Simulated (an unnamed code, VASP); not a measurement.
## Sr3Zn2H: VASP beside the unnamed code

```
CELL_PARAMETERS angstrom
3.76797 0.00000 0.00000
0.00000 3.76797 0.00000
0.00000 0.00000 11.59671
ATOMIC_POSITIONS crystal
Sr 0.50000 0.50000 0.16253
Sr 0.50000 0.50000 0.50000
Sr 0.50000 0.50000 0.83747
Zn 0.00000 0.00000 0.33177
Zn 0.00000 0.00000 0.66823
H 0.00000 0.00000 0.00000
```

Change from the starting cell: species swapped into the Mg3HgAu2 type (P4/mmm, No. 123).

Alike in both runs: functional PBE; k mesh 6 × 6 × 2; occupations gaussian, width 0.1 eV; no spin polarisation.

The unnamed code relaxed the structure, and its values are those at the end. VASP's run is a single point on that final structure, the one shown.

|  | VASP | unnamed code |
| --- | --- | --- |
| version | VASP 6.6.1 | unnamed code |
| potentials or method | VASP PAW PBE potentials, release 64 (Sr_sv, Zn, H) | scalar-relativistic, plane waves, PAW |
| plane-wave cutoff (eV) | 520 | 420 |
| valence electrons in the cell | 55 | 55 |

```tsv
	VASP	unnamed code	unnamed code less VASP
gap on the k mesh at the Fermi level (eV)	none	none	-
pressure (GPa)	0.4	0.3	-0.07
rms of the force components (eV/Å)	0.006	0.006	0.0000
```

A gap of «none» marks a metal or a gap that the smearing closes.

Cost of the runs:

- unnamed code: 31 s of wall time on 1 thread of an Arm Neoverse V2, started by `dft run input.yaml --threads 1 --pin off --max-ram 2560MiB --backend cpu --events-out ev --progress --plain --runs-dir out`.

Each time is that of a single run on a host shared with other jobs, which can slow it. The unnamed code's time covers its whole relaxation, of 6 steps. The unnamed code was a development build. These times show the scale of the cost.
